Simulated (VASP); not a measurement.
Crystal: SnO2.

```
CELL_PARAMETERS angstrom
1.61709 0.93363 4.80059
-1.61709 0.93363 4.80059
0.00000 -1.86726 4.80059
ATOMIC_POSITIONS crystal
Sn 0.50000 0.50000 0.50000
O 0.76283 0.76283 0.76283
O 0.23717 0.23717 0.23717
```

| Item | Value |
| --- | --- |
| Program | VASP 6.6.1 |
| Task | relaxation of cell and atoms |
| Functional | PBE |
| Dispersion | D3(BJ) |
| Potentials or basis | VASP PAW PBE potentials, release 64 (Sn_d, O) |
| Cutoff | 600 eV |
| k mesh | 10 × 10 × 10 |
| Occupations | fermi-dirac, width 0.05 eV |
| Spin | no spin polarisation |

At the start: pressure -2.3 GPa; volume 14.50 Å³/atom.

Question: How do energy, volume and symmetry change on relaxing?

Answer: Over 11 steps the energy falls by 16.5 meV/atom and the volume is 12.89 Å³/atom (-11.1 %); space group R-3m (No. 166, to 0.1 Å) before and after.

Step by step:
```csv
step,energy change (eV),largest force (eV/Å),pressure (GPa),volume (Å³)
1,0.0000,0.0755,-2.28,43.49
2,-0.0018,0.3119,2.15,42.20
3,-0.0055,0.1331,0.08,42.78
4,-0.0102,0.1535,0.06,42.50
5,-0.0224,0.2163,-0.06,41.68
6,-0.0359,0.3335,0.12,39.99
7,-0.0414,0.2231,-0.49,39.79
8,-0.0466,0.0472,-1.74,39.30
9,-0.0491,0.0522,-0.05,38.56
10,-0.0492,0.0514,-0.31,38.67
11,-0.0494,0.0080,-0.06,38.67
```

Final structure:
```
Sn O
1.0
     1.62251    0.93676    4.24094
    -1.62251    0.93676    4.24094
     0.00000   -1.87351    4.24094
Sn O
1 2
Direct
  0.50000 0.50000 0.50000
  0.75558 0.75558 0.75558
  0.24442 0.24442 0.24442
```

Run time: the PBE+D3(BJ) cell relaxation behind this (3 atoms in its input) needed 26 min of wall time on one MPI rank of Intel Xeon Platinum 8175M (Skylake/Cascade Lake). The command was `mpirun -np 1 vasp_std > vasp.out`. The host was shared, so the time is rough.
